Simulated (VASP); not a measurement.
# Ga2SnSe (P3m1) in VASP: notebook

Runs on Ga2SnSe. Level: PBE. Tasks: single point, relaxation of cell and atoms.

Program: VASP 6.6.1. These are calculated values, not measurements. Logs are shortened: lines on timing, memory, paths and dates and some standing lists are left out, and cuts for length are marked.

## (1) The cell of the first run

The structure is trigonal, space group P3m1 (No. 156). Conventional cell: a = 4.375 Å, b = 4.375 Å, c = 6.927 Å, α = 90.00°, β = 90.00°, γ = 120.00°. Within 3.5 Å of Ga (site symmetry 3m) lie 1 Sn at 2.69 Å and 3 Se at 2.70 Å. Within 3.4 Å of Ga (site symmetry 3m) lie 1 Se at 2.60 Å and 3 Sn at 2.61 Å. Within 3.4 Å of Sn (site symmetry 3m) lie 4 Ga at 2.61 to 2.69 Å. Se (site symmetry 3m) has 4 Ga at 2.60 to 2.70 Å within 3.4 Å.

## (2) Single point, PBE

File INCAR:

```
SYSTEM = Ga2SnSe
PREC = Accurate ; ENCUT = 500
EDIFF = 1E-6 ; ISMEAR = 0
SIGMA = 0.15 ; LREAL = .False.
LASPH = .True. ; NELM = 120
ALGO = Normal ; ISIF = 2
LWAVE = .False. ; LCHARG = .False.
GGA = PE ; NBANDS = 31
GGA_COMPAT = .False.
```

File KPOINTS:

```
regular mesh
0
Gamma
  4 4 2
  0 0 0
```

File POSCAR:

```
Ga2SnSe
1.0
    4.3745565153      0.0000000000      0.0000000000
   -2.1872782576      3.7884770725      0.0000000000
    0.0000000000      0.0000000000      6.9273388021
Ga Sn Se
2 1 1
Direct
    0.6666666667      0.3333333333      0.0035649246
    0.0000000000      0.0000000000      0.4894043160
    0.6666666667      0.3333333333      0.3918503185
    0.0000000000      0.0000000000      0.8651804409
```

Potentials or basis: VASP PAW PBE potentials, release 64 (Ga_d, Sn_d, Se).

Started as:

```sh
$ cat potpaw_PBE.64/Ga_d/POTCAR potpaw_PBE.64/Sn_d/POTCAR potpaw_PBE.64/Se/POTCAR > POTCAR
$ mpirun -np 1 vasp_std > vasp.out
```

OUTCAR:

```text
SYSTEM = Ga2SnSe
   PREC = Accurate
   ENCUT = 500
   EDIFF = 1E-6
   ISMEAR = 0
   LREAL = .False.
   LASPH = .True.
   NELM = 120
   ISIF = 2
   GGA = PE

 ion  position               nearest neighbor table
   1  0.667  0.333  0.004-   3 2.69   4 2.70   4 2.70   4 2.70
   2  0.000  0.000  0.489-   4 2.60   3 2.61   3 2.61   3 2.61
   3  0.667  0.333  0.392-   2 2.61   2 2.61   2 2.61   1 2.69
   4  0.000  0.000  0.865-   2 2.60   1 2.70   1 2.70   1 2.70

  LATTYP: Found a hexagonal cell.
 ALAT       =     4.3745565153
 C/A-ratio  =     1.5835522476

  Lattice vectors:

 A1 = (   4.3745565153,   0.0000000000,   0.0000000000)
 A2 = (  -2.1872782576,   3.7884770725,   0.0000000000)
 A3 = (   0.0000000000,   0.0000000000,   6.9273388021)

Analysis of symmetry for initial positions (statically):
=====================================================================
 Subroutine PRICEL returns:
 Original cell was already a primitive cell.

 Routine SETGRP: Setting up the symmetry group for a
 hexagonal supercell.

 Subroutine GETGRP returns: Found  6 space group operations
 (whereof  6 operations were pure point group operations)
 out of a pool of 24 trial point group operations.

The static configuration has the point symmetry C_3v.

Analysis of symmetry for dynamics (positions and initial velocities):
=====================================================================
 Subroutine PRICEL returns:
 Original cell was already a primitive cell.

 Routine SETGRP: Setting up the symmetry group for a
 hexagonal supercell.

 Subroutine GETGRP returns: Found  6 space group operations
 (whereof  6 operations were pure point group operations)
 out of a pool of 24 trial point group operations.

The dynamic configuration has the point symmetry C_3v.

 Subroutine INISYM returns: Found  6 space group operations
 (whereof  6 operations are pure point group operations),
 and found     1 'primitive' translations

----------------------------------------------------------------------------------------

                                     Primitive cell

  volume of cell :     114.8061

  direct lattice vectors                    reciprocal lattice vectors
     4.374556515  0.000000000  0.000000000     0.228594601  0.131979154  0.000000000
    -2.187278258  3.788477073  0.000000000     0.000000000  0.263958309  0.000000000
     0.000000000  0.000000000  6.927338802     0.000000000  0.000000000  0.144355578

[... 69 lines left out ...]
   NELM   =    120;   NELMIN=  2; NELMDL= -5     # of ELM steps
   EDIFF  = 0.1E-05   stopping-criterion for ELM
   LREAL  =      F    real-space projection
   EDIFFG = 0.1E-04   stopping-criterion for IOM
   NSW    =      0    number of steps for IOM
   IBRION =     -1    ionic relax: 0-MD 1-quasi-New 2-CG
   NFREE  =      0    steps in history (QN), initial steepest desc. (CG)
   ISIF   =      2    stress and relaxation
   ISYM   =      2    0-nonsym 1-usesym 2-fastsym
   POTIM  = 0.5000    time-step for ionic-motion
   TEBEG  =    0.0;   TEEND  =   0.0 temperature during run
   PSTRESS=    0.0 pullay stress
   NELECT =      46.0000    total number of electrons
   NUPDOWN=      -1.0000    fix difference up-down
   EMIN   =  10.00;   EMAX   =-10.00  energy-range for DOS
   EFERMI =   0.00;   METHOD = LEGACY
   ISMEAR =     0;   SIGMA  =   0.15  broadening in eV -4-tet -1-fermi 0-gaus
   EFERMI_NEDOS =   21; number of points for ismear=-14 and -15
   IALGO  =     38    algorithm
   IMIX   =      4    mixing-type and parameters
     AMIX     =   0.40;   BMIX     =  1.00
     AMIX_MAG =   1.60;   BMIX_MAG =  1.00
  volume/ion in A,a.u.               =      28.70       193.69
  Fermi-wavevector in a.u.,A,eV,Ry     =   1.206903  2.280716 19.818451  1.456615
  Thomas-Fermi vector in A             =   2.342557
   LORBIT       =      0    0 simple, 1 ext, 2 COOP (PROOUT), +10 PAW based schemes
   GGA     = PE    functional components
   LHFCALC =     F    Hartree Fock is set to
   AEXX    =    0.0000 exact exchange contribution
   IVDW    =     0    specifies the selected vdW correction
   LEPSILON=     F    determine dielectric tensor
   LRPA    =     F    only Hartree local field effects (RPA)
 non-spin polarized calculation
 Gauss-broadening in eV      SIGMA  =   0.15
  energy-cutoff  :      500.00
  volume of cell :      114.81
 maximum number of plane-waves:      2924
 NGX is ok and might be reduce to    32
   NGX = 15   NGY = 15   NGZ = 25

 number of electron      45.9999996 magnetization

 Free energy of the ion-electron system (eV)
  ---------------------------------------------------
  ext. energy  EPLUGINS =         0.00000000
  ---------------------------------------------------
  free energy    TOTEN  =       -13.71918784 eV

  energy without entropy =      -13.70297694  energy(sigma->0) =      -13.71108239

 E-fermi :   3.8326     XC(G=0):  -8.8601

 val. band max:        3.5699854052   @ k =   0.2500   0.0000   0.0000
 cond. band min:       3.8795545359   @ k =   0.2500   0.0000   0.0000
 fundamental gap:      0.3095691307
 Fermi energy:         3.8326448829

 k-point     1 :       0.0000    0.0000    0.0000
  band No.  band energies     occupation
      1     -17.3575      2.00000
      2     -17.3093      2.00000
      3     -17.3093      2.00000
      4     -17.2646      2.00000
      5     -17.2646      2.00000
      6     -11.7216      2.00000
[... 261 lines left out ...]
     30       9.3518      0.00000
     31       9.5074      0.00000

------------------------ aborting loop because EDIFF is reached ----------------------------------------

  FORCE on cell =-STRESS in cart. coord.  units (eV):
  Direction    XX          YY          ZZ          XY          YZ          ZX
  --------------------------------------------------------------------------------------
  -------------------------------------------------------------------------------------
  Total        0.1749263      0.1749263      0.1450050      0.0000000      0.0000000      0.0000000
  in kB        2.4411850      2.4411850      2.0236174      0.0000000      0.0000000      0.0000000
  external PRESSURE =       2.3019958 kB  Pullay stress =       0.0000000 kB

 VOLUME and BASIS-vectors are now :
 -----------------------------------------------------------------------------
  energy-cutoff  :      500.00
  volume of cell :      114.81
      direct lattice vectors                 reciprocal lattice vectors
     4.374556515  0.000000000  0.000000000     0.228594601  0.131979154  0.000000000
    -2.187278258  3.788477073  0.000000000     0.000000000  0.263958309  0.000000000
     0.000000000  0.000000000  6.927338802     0.000000000  0.000000000  0.144355578

 POSITION                                       TOTAL-FORCE (eV/Angst)
 -----------------------------------------------------------------------------------
      2.18728      1.26283      0.02470        -0.000000      0.000000      0.013067
      0.00000      0.00000      3.39027         0.000000     -0.000000     -0.015283
      2.18728      1.26283      2.71448         0.000000      0.000000      0.003942
      0.00000      0.00000      5.99340        -0.000000     -0.000000     -0.001726
 -----------------------------------------------------------------------------------
    total drift:                                0.000001     -0.000001     -0.000179

  FREE ENERGIE OF THE ION-ELECTRON SYSTEM (eV)
  ---------------------------------------------------
  free  energy   TOTEN  =       -13.7191878364 eV

  energy  without entropy=      -13.7029769406  energy(sigma->0) =      -13.71108239
```

stdout:

```text
POSCAR found type information on POSCAR GaSnSe
 POSCAR found :  3 types and       4 ions
 scaLAPACK will be used
 LDA part: xc-table for (Slater+PW92), standard interpolation
 POSCAR, INCAR and KPOINTS ok, starting setup
 FFT: planning ... GRIDC
 FFT: planning ... GRID_SOFT
 FFT: planning ... GRID
 WAVECAR not read
 entering main loop
```

Run time: 27 s. Hardware: 1 thread of Intel Xeon 8481C, shared host; peak memory 0.24 GiB.

Results:

```
Free energy            : -13.7192 eV
Pressure               : 0.2 GPa
Largest force          : 0.015 eV/Å
Band gap on the k mesh : zero (bands 23 and 24 overlap by 0.50 eV)
```

Forces on the atoms (eV/Å):
```
Ga   0.000  0.000  0.013
Ga   0.000  0.000 -0.015
Sn   0.000  0.000  0.004
Se   0.000  0.000 -0.002
```

Caveat: the k points lie up to 0.45 Å⁻¹ apart, too coarse for converged energies and pressures of a metal; spin-orbit coupling is left out, which moves the levels of the heavy elements.

## (3) Relaxation of cell and atoms, PBE

This run uses another cell than the first one, of 22.15 Å³/atom.

File INCAR:

```
SYSTEM = Ga2SnSe
PREC = Accurate
ENCUT = 500
EDIFF = 1E-7
ISMEAR = 0
SIGMA = 0.15
LREAL = .FALSE.
LASPH = .TRUE.
NELM = 120
ALGO = Normal
ISIF = 3
LWAVE = .FALSE.
LCHARG = .FALSE.
GGA = PE
IBRION = 2
NSW = 36
EDIFFG = -0.08
GGA_COMPAT = .FALSE.
NELMIN = 4
```

File KPOINTS:

```
regular mesh
0
G
  4 4 2
  0 0 0
```

File POSCAR:

```
Ga2SnSe
1.0
    3.9700000000      0.0000000000      0.0000000000
   -1.9850000000      3.4381208500      0.0000000000
    0.0000000000      0.0000000000      6.4900000000
Ga Sn Se
2 1 1
Direct
    0.6666666700      0.3333333300      0.0000000000
    0.0000000000      0.0000000000      0.5000000000
    0.6666666700      0.3333333300      0.3750000000
    0.0000000000      0.0000000000      0.8750000000
```

Potentials or basis: VASP PAW PBE potentials, release 64 (Ga_d, Sn_d, Se).

Started as:

```sh
$ cat potpaw_PBE.64/Ga_d/POTCAR potpaw_PBE.64/Sn_d/POTCAR potpaw_PBE.64/Se/POTCAR > POTCAR
$ mpirun -np 1 vasp_std > vasp.out
```

OUTCAR:

```text
SYSTEM = Ga2SnSe
   PREC = Accurate
   ENCUT = 500
   EDIFF = 1E-7
   ISMEAR = 0
   LREAL = .FALSE.
   LASPH = .TRUE.
   NELM = 120
   ISIF = 3
   GGA = PE
   IBRION = 2
   NSW = 36
   EDIFFG = -0.08
   NELMIN = 4

 ion  position               nearest neighbor table
   1  0.667  0.333  0.000-   4 2.43   4 2.43   4 2.43   3 2.43
   2  0.000  0.000  0.500-   3 2.43   3 2.43   3 2.43   4 2.43
   3  0.667  0.333  0.375-   2 2.43   2 2.43   2 2.43   1 2.43
   4  0.000  0.000  0.875-   1 2.43   1 2.43   1 2.43   2 2.43

  LATTYP: Found a hexagonal cell.
 ALAT       =     3.9700000000
 C/A-ratio  =     1.6347607053

  Lattice vectors:

 A1 = (   3.9700000000,   0.0000000000,   0.0000000000)
 A2 = (  -1.9850000000,   3.4381208500,   0.0000000000)
 A3 = (   0.0000000000,   0.0000000000,   6.4900000000)

Analysis of symmetry for initial positions (statically):
=====================================================================
 Subroutine PRICEL returns:
 Original cell was already a primitive cell.

 Routine SETGRP: Setting up the symmetry group for a
 hexagonal supercell.

 Subroutine GETGRP returns: Found  6 space group operations
 (whereof  6 operations were pure point group operations)
 out of a pool of 24 trial point group operations.

The static configuration has the point symmetry C_3v.

Analysis of symmetry for dynamics (positions and initial velocities):
[... 130 lines left out ...]
 non-spin polarized calculation
 Gauss-broadening in eV      SIGMA  =   0.15
  energy-cutoff  :      500.00
  volume of cell :       88.58
 maximum number of plane-waves:      2273
 NGX is ok and might be reduce to    30
   NGX = 15   NGY = 15   NGZ = 23

--------------------------------------- Ionic step        1  -------------------------------------------

 number of electron      46.0000016 magnetization

 Free energy of the ion-electron system (eV)
  ---------------------------------------------------
  ext. energy  EPLUGINS =         0.00000000
  ---------------------------------------------------
  free energy    TOTEN  =       -12.45113923 eV

  energy without entropy =      -12.42353797  energy(sigma->0) =      -12.43733860

 E-fermi :   6.4035     XC(G=0): -10.0901

 val. band max:        6.3366707028   @ k =   0.2500   0.0000   0.0000
 cond. band min:       6.5098679225   @ k =   0.5000   0.0000   0.5000
 fundamental gap:      0.1731972198
 Fermi energy:         6.4034761698

 k-point     1 :       0.0000    0.0000    0.0000
  band No.  band energies     occupation
      1     -15.0207      2.00000
      2     -14.9849      2.00000
      3     -14.9849      2.00000
      4     -14.9036      2.00000
      5     -14.9036      2.00000
      6      -9.9709      2.00000
[... 494 lines left out ...]
--------------------------------------- Ionic step        8  -------------------------------------------

 number of electron      46.0000048 magnetization

 Free energy of the ion-electron system (eV)
  ---------------------------------------------------
  ext. energy  EPLUGINS =         0.00000000
  ---------------------------------------------------
  free energy    TOTEN  =       -13.70671490 eV

  energy without entropy =      -13.69030051  energy(sigma->0) =      -13.69850771

 E-fermi :   3.8000     XC(G=0):  -8.8484

 val. band max:        3.5479267876   @ k =   0.2500   0.0000   0.0000
 cond. band min:       3.8461361410   @ k =   0.2500   0.0000   0.0000
 fundamental gap:      0.2982093534
 Fermi energy:         3.7999747841

 k-point     1 :       0.0000    0.0000    0.0000
  band No.  band energies     occupation
      1     -17.3797      2.00000
      2     -17.3320      2.00000
      3     -17.3320      2.00000
      4     -17.2869      2.00000
      5     -17.2869      2.00000
      6     -11.7344      2.00000
[... 260 lines left out ...]
  FREE ENERGIE OF THE ION-ELECTRON SYSTEM (eV)
  ---------------------------------------------------
  free  energy   TOTEN  =       -13.7067149039 eV

  energy  without entropy=      -13.6903005114  energy(sigma->0) =      -13.69850771

 reached required accuracy - stopping structural energy minimisation
```

CONTCAR:

```text
Ga2SnSe
   1.00000000000000
     4.3821554241280145    0.0000000000000000    0.0000000000000000
    -2.1910777120640073    3.7950579166515941   -0.0000000000000000
    -0.0000000000000000    0.0000000000000000    6.9210837199192463
  Ga              Sn              Se
     2     1     1
Direct
     0.6666666699999979    0.3333333300000021    0.0026519202497052
     0.0000000000000000    0.0000000000000000    0.4900130856768490
     0.6666666699999979    0.3333333300000021    0.3929118819004186
     0.0000000000000000    0.0000000000000000    0.8644231121730270

  0.00000000E+00  0.00000000E+00  0.00000000E+00
  0.00000000E+00  0.00000000E+00  0.00000000E+00
  0.00000000E+00  0.00000000E+00  0.00000000E+00
  0.00000000E+00  0.00000000E+00  0.00000000E+00
```

Wall time 2.9 min (1 thread of Intel Xeon 8481C, shared host); peak memory 0.21 GiB.

What came out:

```
Free energy                           : -13.7067 eV
Relaxed volume                        : 28.78 Å³/atom
Relaxed cell                          : a = 4.382 Å, b = 4.382 Å, c = 6.921 Å, α = 90.00°, β = 90.00°, γ = 120.00°
Space group after relaxing (to 0.1 Å) : P3m1 (No. 156)
Energy gained by relaxing             : 313.9 meV/atom
Ionic steps                           : 8
Pressure after relaxing               : 0.0 GPa
Largest force after relaxing          : 0.063 eV/Å
Band gap on the k mesh                : zero (bands 23 and 24 overlap by 0.51 eV)
```

Forces on the atoms (eV/Å):
```
Ga   0.000  0.000  0.063
Ga   0.000  0.000 -0.055
Sn   0.000  0.000 -0.049
Se   0.000  0.000  0.041
```

Step by step:
| step | energy change (eV) | largest force (eV/Å) | pressure (GPa) | volume (Å³) |
| --- | --- | --- | --- | --- |
| 1 | 0.0000 | 0.5960 | 18.40 | 88.58 |
| 2 | -1.1082 | 0.4458 | -2.75 | 125.36 |
| 3 | -1.2025 | 0.4871 | 0.16 | 114.37 |
| 4 | -1.2029 | 0.4846 | -0.08 | 115.13 |
| 5 | -1.2215 | 0.3607 | -0.09 | 115.19 |
| 6 | -1.2510 | 0.1885 | -0.07 | 115.34 |
| 7 | -1.2520 | 0.1583 | -0.06 | 115.37 |
| 8 | -1.2556 | 0.0629 | 0.02 | 115.10 |

Final structure:
```
Ga Sn Se
1.0
     4.38216    0.00000    0.00000
    -2.19108    3.79506    0.00000
     0.00000    0.00000    6.92108
Ga Sn Se
2 1 1
Direct
  0.66667 0.33333 0.00265
  0.00000 0.00000 0.49001
  0.66667 0.33333 0.39291
  0.00000 0.00000 0.86442
```

Caveat: the k points lie up to 0.45 Å⁻¹ apart in the final cell, too coarse for converged energies and pressures of a metal; the volume moved by over 15 % at a fixed basis, so the end points are rough; spin-orbit coupling is left out, which moves the levels of the heavy elements; the relaxation stopped at a loose force limit of 0.08 eV/Å, so its end isn't a converged minimum.

The gap in the log of VASP goes by the Fermi energy; the results here count the filled bands.